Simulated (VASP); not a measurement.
Here is a VASP 6.6.1 calculation.

INCAR

```
SYSTEM = SrTe
ALGO = Normal ; EDIFF = 1E-6
ENCUT = 500 ; GGA = PE
GGA_COMPAT = .FALSE. ; ISIF = 2
ISMEAR = 0 ; LASPH = .TRUE.
LCHARG = .FALSE. ; LREAL = .FALSE.
LWAVE = .FALSE. ; NBANDS = 15
NELM = 120 ; PREC = Accurate
SIGMA = 0.01
```

File KPOINTS:

```
k-points
0
G
  4 4 4
  0 0 0
```

The input POSCAR:

```
SrTe
1.0
    0.0000000000      3.6616868566      3.6616868566
    3.6616868566      0.0000000000      3.6616868566
    3.6616868566      3.6616868566      0.0000000000
Sr Te
1 1
Direct
    0.0000000000      0.0000000000      0.0000000000
    0.2500000000      0.2500000000      0.2500000000
```

Potentials or basis: VASP PAW PBE potentials, release 64 (Sr_sv, Te).

Launch:

```console
$ cat potpaw_PBE.64/Sr_sv/POTCAR potpaw_PBE.64/Te/POTCAR > POTCAR
$ mpirun -np 1 vasp_std > vasp.out
```

**Question.** Estimate the band gap on the k mesh.

**Answer.** 2.88 eV, indirect (least direct gap 3.06 eV).

**Question.** What does it give for the pressure?

**Answer.** 1.5 GPa.

Caveat: spin-orbit coupling is left out, which moves the levels of the heavy elements. A k mesh can miss the band edges.

The PBE single point behind this (2 atoms in its input) took 18 s of wall time on one MPI rank of Intel Xeon Platinum 8488C (Sapphire Rapids). The host was shared, so the time is rough.
